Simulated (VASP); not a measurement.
# MnO: single point with PBE

The system is MnO.

```
Mn O
1.0
     0.00000    2.22240    2.22240
     2.22240    0.00000    2.22240
     2.22240    2.22240    0.00000
Mn O
1 1
Direct
  0.00000 0.00000 0.00000
  0.50000 0.50000 0.50000
```

```json
{
  "Program": "VASP 6.6.1",
  "Task": "single point",
  "Functional": "PBE",
  "Potentials or basis": "VASP PAW PBE potentials, release 64 (Mn_pv, O)",
  "Cutoff": "600 eV",
  "k mesh": "7 × 7 × 7",
  "Occupations": "fermi-dirac, width 0.1 eV",
  "Spin": "no spin polarisation"
}
```

* Pressure: -32.4 GPa

Levels at points of the mesh, in eV from the Fermi level:
```tsv
k point	band 8	band 9	band 10	band 11	band 12	band 13
(0.00, 0.00, 0.00)	-1.14	-1.14	-1.14	-0.59	-0.59	0.38
```

It took 8.2 s on 1 thread of Intel Xeon 6975P-C (shared host), peak memory 0.16 GiB.

Caveat: an odd number of electrons without spin polarisation forces a metal; a magnetic or distorted state may lie lower; the run has no spin polarisation; semilocal functionals often make such compounds metallic where correlation or magnetic order opens a gap, which also shifts bond lengths. With open d or f shells a metallic result of PBE can be an artefact of self-interaction; +U or a hybrid may open a gap.
